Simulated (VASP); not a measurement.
# C (Fd-3m) in VASP: notebook

C is run at these levels: r2SCAN; tasks: single point, relaxation of cell and atoms.

All numbers are computed with VASP 6.6.1; they aren't measurements. Logs are shortened: lines on timing, memory, paths and dates and some standing lists are left out, and cuts for length are marked.

## (1) The cell of the first run

Symmetry: Fd-3m, No. 227, cubic system. Conventional cell: a = 3.567 Å, b = 3.567 Å, c = 3.567 Å, α = 90.00°, β = 90.00°, γ = 90.00°. C (site symmetry -43m) has 4 C at 1.54 Å within 2.1 Å.

## (2) Single point, r2SCAN

Contents of POSCAR:

```
C
1.0
    0.0000000000      1.7833700000      1.7833700000
    1.7833700000      0.0000000000      1.7833700000
    1.7833700000      1.7833700000      0.0000000000
C
2
Direct
    0.7500000000      0.7500000000      0.7500000000
    0.5000000000      0.5000000000      0.5000000000
```

Contents of INCAR.step1:

```
SYSTEM = C
ALGO     = Normal         ! electronic algorithm
EDIFF    = 1E-5           ! SCF threshold, eV
ENCUT    = 660            ! plane-wave cutoff, eV
GGA      = PE             ! functional
GGA_COMPAT= .False.      
ISMEAR   = 0              ! smearing method
LASPH    = .True.         ! aspherical terms in the spheres
LCHARG   = .False.        ! write CHGCAR
LREAL    = .False.        ! projectors in reciprocal space
LWAVE    = .True.         ! write WAVECAR
NBANDS   = 11             ! bands
NELM     = 120            ! most SCF steps
PREC     = Accurate       ! precision mode
SIGMA    = 0.1            ! smearing width, eV
```

Contents of INCAR.step2:

```
SYSTEM = C
ALGO     = Normal         ! electronic algorithm
EDIFF    = 1E-6           ! SCF threshold, eV
ENCUT    = 660            ! plane-wave cutoff, eV
GGA_COMPAT= .False.      
ISIF     = 2              ! what is computed and relaxed
ISMEAR   = 0              ! smearing method
ISTART   = 1            
LASPH    = .True.         ! aspherical terms in the spheres
LCHARG   = .False.        ! write CHGCAR
LMIXTAU  = .True.       
LREAL    = .False.        ! projectors in reciprocal space
LWAVE    = .False.        ! write WAVECAR
METAGGA  = R2SCAN         ! meta-GGA
NBANDS   = 11             ! bands
NELM     = 120            ! most SCF steps
PREC     = Accurate       ! precision mode
SIGMA    = 0.1            ! smearing width, eV
```

Contents of KPOINTS:

```
k-points
0
Gamma
  8 8 8
  0 0 0
```

Potentials or basis: VASP PAW PBE potentials, release 64 (C).

Command:

```bash
cat potpaw_PBE.64/C/POTCAR > POTCAR
cp INCAR.step1 INCAR
mpirun -np 1 vasp_std > vasp.out
cp INCAR.step2 INCAR
mpirun -np 1 vasp_std > vasp.out
```

OUTCAR:

```text
SYSTEM = C
   EDIFF = 1E-6
   ENCUT = 660
   ISIF = 2
   ISMEAR = 0
   ISTART = 1
   LASPH = .True.
   LREAL = .False.
   METAGGA = R2SCAN
   NELM = 120
   PREC = Accurate

 ion  position               nearest neighbor table
   1  0.750  0.750  0.750-   2 1.54   2 1.54   2 1.54   2 1.54
   2  0.500  0.500  0.500-   1 1.54   1 1.54   1 1.54   1 1.54

  LATTYP: Found a face centered cubic cell.
 ALAT       =     3.5667400000

  Lattice vectors:

 A1 = (   0.0000000000,   1.7833700000,   1.7833700000)
 A2 = (   1.7833700000,   0.0000000000,   1.7833700000)
 A3 = (   1.7833700000,   1.7833700000,   0.0000000000)

Analysis of symmetry for initial positions (statically):
=====================================================================
 Subroutine PRICEL returns:
 Original cell was already a primitive cell.

 Routine SETGRP: Setting up the symmetry group for a
 face centered cubic supercell.

 Subroutine GETGRP returns: Found 48 space group operations
 (whereof 24 operations were pure point group operations)
 out of a pool of 48 trial point group operations.

The static configuration has the point symmetry T_d .
 The point group associated with its full space group is O_h .

Analysis of symmetry for dynamics (positions and initial velocities):
=====================================================================
 Subroutine PRICEL returns:
 Original cell was already a primitive cell.

 Routine SETGRP: Setting up the symmetry group for a
 face centered cubic supercell.

 Subroutine GETGRP returns: Found 48 space group operations
 (whereof 24 operations were pure point group operations)
 out of a pool of 48 trial point group operations.

The dynamic configuration has the point symmetry T_d .
 The point group associated with its full space group is O_h .

 Subroutine INISYM returns: Found 48 space group operations
 (whereof 24 operations are pure point group operations),
 and found     1 'primitive' translations

----------------------------------------------------------------------------------------

                                     Primitive cell

  volume of cell :      11.3437

  direct lattice vectors                    reciprocal lattice vectors
     0.000000000  1.783370000  1.783370000    -0.280368067  0.280368067  0.280368067
     1.783370000  0.000000000  1.783370000     0.280368067 -0.280368067  0.280368067
     1.783370000  1.783370000  0.000000000     0.280368067  0.280368067 -0.280368067

  length of vectors
     2.522066041  2.522066041  2.522066041     0.485611737  0.485611737  0.485611737

  position of ions in fractional coordinates (direct lattice)
     0.750000000  0.750000000  0.750000000
     0.500000000  0.500000000  0.500000000

  ion indices of the primitive-cell ions
   primitive index   ion index
                 1           1
                 2           2

----------------------------------------------------------------------------------------

 KPOINTS: k-points

Automatic generation of k-mesh.
 Grid dimensions read from file:
 generate k-points for:    8    8    8

 Generating k-lattice:

  Cartesian coordinates                     Fractional coordinates (reciprocal lattice)
    -0.035046008  0.035046008  0.035046008     0.125000000  0.000000000  0.000000000
     0.035046008 -0.035046008  0.035046008     0.000000000  0.125000000  0.000000000
     0.035046008  0.035046008 -0.035046008     0.000000000  0.000000000  0.125000000

  Length of vectors
     0.060701467  0.060701467  0.060701467

  Shift w.r.t. Gamma in fractional coordinates (k-lattice)
     0.000000000  0.000000000  0.000000000

 Subroutine IBZKPT returns following result:
 ===========================================

 Found     29 irreducible k-points:

 Following reciprocal coordinates:
            Coordinates               Weight
  0.000000  0.000000  0.000000      1.000000
  0.125000  0.000000  0.000000      8.000000
  0.250000  0.000000  0.000000      8.000000
  0.375000  0.000000  0.000000      8.000000
  0.500000  0.000000  0.000000      4.000000
  0.125000  0.125000  0.000000      6.000000
[... 16 lines left out ...]
  0.500000  0.250000  0.125000     48.000000
 -0.375000  0.250000  0.125000     24.000000
 [... further k-points ...]
   k-points           NKPTS =     29   k-points in BZ     NKDIM =     29   number of bands    NBANDS=     11
   number of dos      NEDOS =    301   number of ions     NIONS =      2
   total plane-waves  NPLWV =  13824
   dimension x,y,z NGX =    24 NGY =   24 NGZ =   24
   dimension x,y,z NGXF=    48 NGYF=   48 NGZF=   48
   ions per type =               2
   NGX,Y,Z   is equivalent  to a cutoff of  15.82, 15.82, 15.82 a.u.
   NGXF,Y,Z  is equivalent  to a cutoff of  31.64, 31.64, 31.64 a.u.
 SYSTEM =  C
   PREC   = accura    normal or accurate (medium, high low for compatibility)
   ISTART =      1    job   : 0-new  1-cont  2-samecut
   ICHARG =      0    charge: 1-file 2-atom 10-const
[... 66 lines left out ...]
      3       9.7102      2.00000
      4       9.7102      2.00000
      5      15.5461      0.00000
      6      15.5461      0.00000
      7      15.5461      0.00000
      8      23.5270      0.00000
      9      30.1081      0.00000
     10      37.0995      0.00000
     11      37.0995      0.00000

 k-point     2 :       0.1250    0.0000    0.0000
  band No.  band energies     occupation
      1     -12.5325      2.00000
      2       7.1255      2.00000
      3       9.0133      2.00000
      4       9.0133      2.00000
      5      16.4632      0.00000
      6      16.4632      0.00000
      7      16.9144      0.00000
      8      23.9820      0.00000
      9      30.8068      0.00000
     10      34.0939      0.00000
     11      34.0939      0.00000

 k-point     3 :       0.2500    0.0000    0.0000
  band No.  band energies     occupation
      1     -11.1941      2.00000
      2       2.7047      2.00000
      3       7.8509      2.00000
      4       7.8509      2.00000
      5      17.8883      0.00000
      6      17.8883      0.00000
      7      18.1928      0.00000
      8      25.1363      0.00000
      9      31.6057      0.00000
     10      33.0038      0.00000
     11      33.0038      0.00000

 k-point     4 :       0.3750    0.0000    0.0000
  band No.  band energies     occupation
      1      -9.0478      2.00000
      2      -1.5784      2.00000
      3       7.0214      2.00000
      4       7.0214      2.00000
      5      18.5128      0.00000
      6      18.5128      0.00000
      7      18.7048      0.00000
      8      26.1341      0.00000
      9      32.0737      0.00000
     10      34.7719      0.00000
     11      34.7719      0.00000

 k-point     5 :       0.5000    0.0000    0.0000
  band No.  band energies     occupation
      1      -7.0386      2.00000
      2      -4.3346      2.00000
      3       6.7327      2.00000
      4       6.7327      2.00000
      5      18.5862      0.00000
      6      18.5862      0.00000
      7      18.8373      0.00000
      8      26.4069      0.00000
      9      32.9133      0.00000
     10      35.1947      0.00000
     11      36.9081      0.00000
[... 211 lines left out ...]
 k-point    21 :       0.5000    0.5000    0.0000
  band No.  band energies     occupation
      1      -3.8768      2.00000
      2      -3.8768      2.00000
      3       3.0512      2.00000
      4       3.0512      2.00000
      5      14.7101      0.00000
      6      14.7101      0.00000
      7      27.5802      0.00000
      8      27.5802      0.00000
      9      34.3224      0.00000
     10      34.3224      0.00000
     11      43.5486      0.00000

 k-point    22 :       0.3750    0.2500    0.1250
  band No.  band energies     occupation
      1     -10.0191      2.00000
      2       2.7482      2.00000
      3       3.8962      2.00000
      4       6.6346      2.00000
      5      16.6004      0.00000
      6      20.2789      0.00000
      7      21.9431      0.00000
      8      22.0243      0.00000
      9      31.3691      0.00000
     10      32.5961      0.00000
     11      36.5774      0.00000

 k-point    23 :       0.5000    0.2500    0.1250
  band No.  band energies     occupation
      1      -7.9139      2.00000
      2      -0.7366      2.00000
      3       3.0496      2.00000
      4       5.3860      2.00000
      5      18.0870      0.00000
      6      19.8392      0.00000
      7      22.7137      0.00000
      8      23.8182      0.00000
      9      31.0716      0.00000
     10      33.1887      0.00000
     11      37.1743      0.00000

 k-point    24 :      -0.3750    0.2500    0.1250
  band No.  band energies     occupation
      1      -5.9698      2.00000
      2      -3.3102      2.00000
      3       3.0004      2.00000
      4       4.7564      2.00000
      5      18.4776      0.00000
      6      19.5805      0.00000
      7      23.4398      0.00000
      8      25.4513      0.00000
      9      29.0450      0.00000
     10      35.0197      0.00000
     11      37.3191      0.00000

 [... further k-points ...]

------------------------ aborting loop because EDIFF is reached ----------------------------------------

  FORCE on cell =-STRESS in cart. coord.  units (eV):
  Direction    XX          YY          ZZ          XY          YZ          ZX
  --------------------------------------------------------------------------------------
  -------------------------------------------------------------------------------------
  Total       -0.1624659     -0.1624659     -0.1624659     -0.0000000     -0.0000000      0.0000000
  in kB      -22.9466090    -22.9466090    -22.9466090     -0.0000000     -0.0000000      0.0000000
  external PRESSURE =     -22.9466090 kB  Pullay stress =       0.0000000 kB

 VOLUME and BASIS-vectors are now :
 -----------------------------------------------------------------------------
  energy-cutoff  :      660.00
  volume of cell :       11.34
      direct lattice vectors                 reciprocal lattice vectors
     0.000000000  1.783370000  1.783370000    -0.280368067  0.280368067  0.280368067
     1.783370000  0.000000000  1.783370000     0.280368067 -0.280368067  0.280368067
     1.783370000  1.783370000  0.000000000     0.280368067  0.280368067 -0.280368067

 POSITION                                       TOTAL-FORCE (eV/Angst)
 -----------------------------------------------------------------------------------
      2.67505      2.67505      2.67505        -0.000000      0.000000      0.000000
      1.78337      1.78337      1.78337         0.000000     -0.000000     -0.000000
 -----------------------------------------------------------------------------------
    total drift:                                0.000000      0.000000      0.000000

  FREE ENERGIE OF THE ION-ELECTRON SYSTEM (eV)
  ---------------------------------------------------
  free  energy   TOTEN  =       -19.6682396545 eV

  energy  without entropy=      -19.6682396545  energy(sigma->0) =      -19.66823965
```

Run time: 16 s. Hardware: 1 thread of Intel Xeon 8259CL, shared host; peak memory 0.13 GiB.

What came out:

| Quantity | Value |
| --- | --- |
| Free energy | -19.6682 eV |
| Pressure | -2.3 GPa |
| Band gap on the k mesh | 4.33 eV (least direct gap 5.84 eV) |

Caveat: the PAW data sets were made with another functional, which shifts forces and pressure a little.

## (3) Single point, r2SCAN

This run uses another cell than the first one, of 5.64 Å³/atom.

Contents of POSCAR:

```
C
1.0
    0.0000000000      1.7801417893      1.7801417893
    1.7801417893      0.0000000000      1.7801417893
    1.7801417893      1.7801417893      0.0000000000
C
2
Direct
    0.7500000000      0.7500000000      0.7500000000
    0.5000000000      0.5000000000      0.5000000000
```

Contents of INCAR.step1:

```
ALGO = Normal
EDIFF = 1E-5
ENCUT = 660
GGA = PE
GGA_COMPAT = False
ISMEAR = 0
LASPH = True
LCHARG = False
LREAL = False
LWAVE = True
NBANDS = 11
NELM = 120
PREC = Accurate
SIGMA = 0.02
```

Contents of INCAR.step2:

```
ALGO = Normal
EDIFF = 1E-6
ENCUT = 660
GGA_COMPAT = False
ISIF = 2
ISMEAR = 0
ISTART = 1
LASPH = True
LCHARG = False
LMIXTAU = True
LREAL = False
LWAVE = False
METAGGA = R2SCAN
NBANDS = 11
NELM = 120
PREC = Accurate
SIGMA = 0.02
```

Contents of KPOINTS:

```
k-points
0
Gamma
  12 12 12
```

Potentials or basis: VASP PAW PBE potentials, release 64 (C).

Command:

```bash
cat potpaw_PBE.64/C/POTCAR > POTCAR
cp INCAR.step1 INCAR
mpirun -np 1 vasp_std > vasp.out
cp INCAR.step2 INCAR
mpirun -np 1 vasp_std > vasp.out
```

It took 31 s on 1 thread of Intel Xeon 8259CL, shared host; peak memory 0.14 GiB.

It converged, with:

* Free energy: -19.6692 eV
* Pressure: 0.1 GPa
* Band gap on the k mesh: 4.36 eV (least direct gap 5.85 eV)

Levels at points of the mesh, in eV from the valence-band top:
| k point | band 2 | band 3 | band 4 | band 5 | band 6 | band 7 |
| --- | --- | --- | --- | --- | --- | --- |
| (0.00, 0.00, 0.00) | 0.00 | 0.00 | 0.00 | 5.85 | 5.85 | 5.85 |
| (0.50, 0.00, 0.00) | -14.11 | -2.99 | -2.99 | 8.90 | 8.90 | 9.20 |
| (0.50, 0.50, 0.00) | -13.63 | -6.69 | -6.69 | 5.01 | 5.01 | 17.96 |

Caveat: the PAW data sets were made with another functional, which shifts forces and pressure a little. r2SCAN opens gaps a little over a GGA but as a rule still falls short of measured ones.

## (4) Relaxation of cell and atoms, r2SCAN

Contents of POSCAR:

```
C
1.0
    0.0000000000      1.7833700000      1.7833700000
    1.7833700000      0.0000000000      1.7833700000
    1.7833700000      1.7833700000      0.0000000000
C
2
Direct
    0.7500000000      0.7500000000      0.7500000000
    0.5000000000      0.5000000000      0.5000000000
```

Contents of INCAR.step1:

```
PREC = Accurate
ENCUT = 660
ISMEAR = 0
SIGMA = 0.02
LREAL = F
LASPH = T
NELM = 120
GGA = PE
ALGO = Normal
EDIFF = 1E-5
LWAVE = T
LCHARG = F
GGA_COMPAT = F
IBRION = 2
ISIF = 3
EDIFFG = -0.005
NELMIN = 4
NSW = 100
```

Contents of INCAR.step2:

```
PREC = Accurate
ENCUT = 660
EDIFF = 1E-7
ISMEAR = 0
SIGMA = 0.02
LREAL = F
LASPH = T
NELM = 120
ALGO = Normal
ISIF = 3
LWAVE = F
LCHARG = F
METAGGA = R2SCAN
LMIXTAU = T
IBRION = 2
NSW = 100
EDIFFG = -0.002
ISTART = 1
GGA_COMPAT = F
NELMIN = 4
```

Contents of KPOINTS:

```
Automatic mesh
0
Gamma
  12 12 12
```

Command:

```bash
cat potpaw_PBE.64/C/POTCAR > POTCAR
cp INCAR.step1 INCAR
mpirun -np 1 vasp_std > vasp.out
cp INCAR.step2 INCAR
mpirun -np 1 vasp_std > vasp.out
```

Wall time 62 s (1 thread of Intel Xeon 8259CL, shared host); peak memory 0.14 GiB.

Results (log left out):

```yaml
Free_energy: -19.6695 eV
Relaxed_volume: 5.64 Å³/atom
Relaxed_cell: a = 2.518 Å, b = 2.518 Å, c = 2.518 Å, α = 60.00°, β = 60.00°, γ = 60.00°
Space_group_after_relaxing_to_0.1_Å: Fd-3m (No. 227)
Energy_gained_by_relaxing: 0.2 meV/atom
Ionic_steps: 3
Pressure_after_relaxing: 0.0 GPa
Band_gap_on_the_k_mesh: 4.36 eV (least direct gap 5.85 eV)
```

Step by step:
```csv
step,energy change (eV),largest force (eV/Å),pressure (GPa),volume (Å³)
1,0.0000,0.0000,-2.31,11.34
2,0.0003,0.0000,3.05,11.21
3,-0.0004,0.0000,0.01,11.29
```

Final structure:
```cif
data_structure
_symmetry_space_group_name_H-M 'P 1'
_symmetry_Int_Tables_number 1
_cell_length_a 2.5177
_cell_length_b 2.5177
_cell_length_c 2.5177
_cell_angle_alpha 60.000
_cell_angle_beta 60.000
_cell_angle_gamma 60.000
_cell_volume 11.29
loop_
_atom_site_label
_atom_site_type_symbol
_atom_site_fract_x
_atom_site_fract_y
_atom_site_fract_z
_atom_site_occupancy
C1 C 0.75000 0.75000 0.75000 1
C2 C 0.50000 0.50000 0.50000 1
```

Levels at points of the mesh, in eV from the valence-band top:
```csv
k point,band 2,band 3,band 4,band 5,band 6,band 7
"(0.00, 0.00, 0.00)",0.00,0.00,0.00,5.85,5.85,5.85
"(0.50, 0.00, 0.00)",-14.10,-2.99,-2.99,8.90,8.90,9.20
"(0.50, 0.50, 0.00)",-13.62,-6.69,-6.69,5.01,5.01,17.95
```

Caveat: the PAW data sets were made with another functional, which shifts forces and pressure a little. r2SCAN opens gaps a little over a GGA but as a rule still falls short of measured ones.

## (5) The runs side by side

| task | cell | k mesh | smearing | gap on the mesh (eV) | pressure (GPa) |
| --- | --- | --- | --- | --- | --- |
| single point | a = 2.522 Å, angles 60.0°, 2 atoms | 8 × 8 × 8 | gaussian 0.1 eV | 4.33 | -2.3 |
| single point | a = 2.518 Å, angles 60.0°, 2 atoms | 12 × 12 × 12 | gaussian 0.02 eV | 4.36 | 0.1 |
| relaxation of cell and atoms | relaxed from a = 2.522 Å, angles 60.0°, 2 atoms | 12 × 12 × 12 | gaussian 0.02 eV | 4.36 | 0.0 |

Alike in all rows: level r2SCAN; potentials or basis VASP PAW PBE potentials, release 64 (C); no spin polarisation; cutoff (eV) 660.

Caveats: the PAW data sets were made with another functional, which shifts forces and pressure a little.

Total energies depend on the potentials used, so only differences within one code and one set of settings carry meaning.
